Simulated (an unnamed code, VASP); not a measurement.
**CrCuO2 in VASP and in the unnamed code**

```
Cr Cu O
1.0
     1.32005    0.76213    5.06105
    -1.32005    0.76213    5.06105
     0.00000   -1.52426    5.06105
Cr Cu O
1 1 2
Direct
  0.50000 0.50000 0.50000
  0.00000 0.00000 0.00000
  0.10792 0.10792 0.10792
  0.89208 0.89208 0.89208
```

Change from the starting cell: volume scaled by 0.7, LAPW.

Alike in both runs: task single point; functional PBEsol; k mesh 11 × 11 × 11; occupations fermi-dirac, width 0.08 eV; collinear spin.

|  | VASP | unnamed code |
| --- | --- | --- |
| version | VASP 6.6.1 | unnamed code |
| potentials or method | VASP PAW PBE potentials, release 64 (Cr_pv, Cu, O), cutoff 600 eV | all-electron LAPW, scalar-relativistic |

|  | VASP | unnamed code | unnamed code less VASP |
| --- | --- | --- | --- |
| pressure (GPa) | 138.2 | 136.0 | -2.16 |
| traceless stress, the component that is largest in VASP (GPa) | 40.00 | 39.01 | -0.992 |
| rms of the force components (eV/Å) | 0.640 | 0.626 | -0.0134 |
| net moment per atom (μB) | 0.70 | 0.70 | +0.002 |
| size of the moment on the site where the two differ most (μB) | 2.48 | 2.14 | -0.333 |

VASP's potentials were made for PBE, not for PBEsol. Site moments also hang on the region over which each program counts them. Atom by atom the forces differ by 0.013 eV/Å (rms over components). Both programs put the cell under a high pressure, so it lies far from rest at this level. The unnamed code ran all-electron here, and VASP with PAW potentials.

Noted on VASP's run: the cell as given lies far from equilibrium.

Time and hardware:

|  | VASP | unnamed code |
| --- | --- | --- |
| wall time | not given | 277 s |
| run on | 1 core | 2 threads |
| processor | virtual AMD Turin | Arm Neoverse N1 |
| launch command | `mpirun -np 1 vasp_std > vasp.out` | `dft run input.yaml --threads 2 --pin off --max-ram 6144MiB --backend cpu --events-out ev --progress --plain --runs-dir out` |

Each run was timed once on a host shared with other jobs, which can slow it. A time includes anything else that the run computed. The unnamed code was a development build. These times show the scale of the cost.
